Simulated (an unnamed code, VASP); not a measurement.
## Sn in VASP and in the unnamed code

```xyz
2
Lattice="-2.9294 2.9294 1.6072 2.9294 -2.9294 1.6072 2.9294 2.9294 -1.6072" Properties=species:S:1:pos:R:3 pbc="T T T"
Sn    0.0000    2.9294    0.8036
Sn    0.0000    0.0000    0.0000
```

Alike in both runs: functional r2SCAN; k mesh 14 × 14 × 14; occupations gaussian, width 0.1 eV; no spin polarisation.

The unnamed code relaxed the structure, and its values are those at the end. VASP's run is a single point on that final structure, the one shown.

|  | VASP | unnamed code |
| --- | --- | --- |
| version | VASP 6.6.1 | unnamed code |
| potentials or method | VASP PAW PBE potentials, release 64 (Sn_d) | scalar-relativistic, plane waves, PAW |
| plane-wave cutoff (eV) | 520 | 500 |
| valence electrons in the cell | 28 | 28 |

|  | VASP | unnamed code | unnamed code less VASP |
| --- | --- | --- | --- |
| gap on the k mesh at the Fermi level (eV) | none | none | - |
| pressure (GPa) | 0.0 | 0.0 | +0.02 |

VASP's potentials were made for PBE, not for r2SCAN. A gap of «none» marks a metal or a gap that the smearing closes. With one functional, cell and mesh, what is left measures potentials, basis and numerics.
